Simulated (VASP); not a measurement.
Wanted: the native input for a VASP 6.6.1 run.

| Property | Result |
| --- | --- |
| Task | single point |
| Functional | PBEsol |
| Potentials or basis | VASP PAW PBE potentials, release 64 (Li_sv, O) |
| Cutoff | 750 eV |
| k mesh | 8 × 8 × 8 |
| Occupations | gaussian, width 0.02 eV |
| Spin | no spin polarisation |
| Dipole correction | no |
| Further INCAR settings | ALGO = Normal; EDIFF = 1e-06; NBANDS = 13 |

The structure of Li2O lies in POSCAR:

```
Li2O
1.0
    0.0000000000      2.3067055050      2.3067055050
    2.3067055050      0.0000000000      2.3067055050
    2.3067055050      2.3067055050      0.0000000000
Li O
2 1
Direct
    0.2500000000      0.2500000000      0.2500000000
    0.7500000000      0.7500000000      0.7500000000
    0.0000000000      0.0000000000      0.0000000000
```

This cell differs from its parent crystal: functional PBEsol, strained.

These files were run (other wordings do the same):

INCAR

```
ALGO = Normal ; EDIFF = 1E-6
ENCUT = 750 ; GGA = PS
GGA_COMPAT = False ; ISIF = 2
ISMEAR = 0 ; LASPH = True
LCHARG = False ; LREAL = False
LWAVE = False ; NBANDS = 13
NELM = 120 ; PREC = Accurate
SIGMA = 0.02
```

KPOINTS

```
k-points
0
Gamma
  8 8 8
```

Potentials or basis: VASP PAW PBE potentials, release 64 (Li_sv, O).

Run with:

```bash
$ cat potpaw_PBE.64/Li_sv/POTCAR potpaw_PBE.64/O/POTCAR > POTCAR
$ mpirun -np 1 vasp_std > vasp.out
```

Results of the run:

```yaml
Pressure: -1.7 GPa
Band_gap_on_the_k_mesh: 4.83 eV, indirect (least direct gap 5.18 eV)
```

Caveat: the cell differs from its parent crystal (functional PBEsol, strained); the PAW data sets were made with another functional, which shifts forces and pressure a little.

It took 16 s on 1 thread of Intel(R) Xeon(R) Platinum 8259CL CPU @ 2.50GHz (Skylake/Cascade Lake), with other jobs on the host, peak memory 0.16 GiB.
